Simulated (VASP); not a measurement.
Runs of VASP 6.6.1 on Si. The structure is hexagonal, space group P6_3/mmc (No. 194). The conventional cell has a = 3.832 Å, b = 3.832 Å, c = 6.341 Å, α = 90.00°, β = 90.00°, γ = 120.00°. Within 3.1 Å of Si (site symmetry 3m) lie 4 Si at 2.35 to 2.37 Å. This isn't the form of Si at room conditions, which is diamond.

```csv
level,k mesh,grid for exact exchange (PRECFOCK),share of exact exchange,screening parameter,gap on the mesh (eV),pressure (GPa),largest force (eV/Å)
PBE0,6 × 6 × 2,Normal,0.25,-,1.66,(c),0.05
r2SCAN,6 × 6 × 2,-,-,-,0.62,(a),0.04
r2SCAN,6 × 6 × 4,-,-,-,0.62,-0.2,0.01
PBE,6 × 6 × 2,-,-,-,0.42,1.3,0.04
HSE06,6 × 6 × 2,Normal,0.25,0.2079 1/Å,0.99,(b),0.05
```

Alike in all rows: task single point; potentials or basis VASP PAW PBE potentials, release 64 (Si); no spin polarisation; cell as given; cutoff (eV) 520; smearing gaussian 0.01 eV.

Task: Fill in the values left out.

Result: (a) -0.1; (b) -0.5; (c) -0.7.

Caveats: some runs use coarse meshes; the PAW data sets were made with another functional, which shifts forces and pressure a little (at least some runs).

A k mesh can miss the band edges.

Wall-clock times with 4 atoms in the input: PBE single point, 24 s; r2SCAN single point (2 runs), 76 s to 2.2 min each; HSE06 single point, 19 min; PBE0 single point, 20 min. They ran on one MPI rank of Intel Xeon Platinum 8259CL (Skylake/Cascade Lake). The times give a sense of scale, and aren't a controlled comparison. The hosts were shared with other jobs.
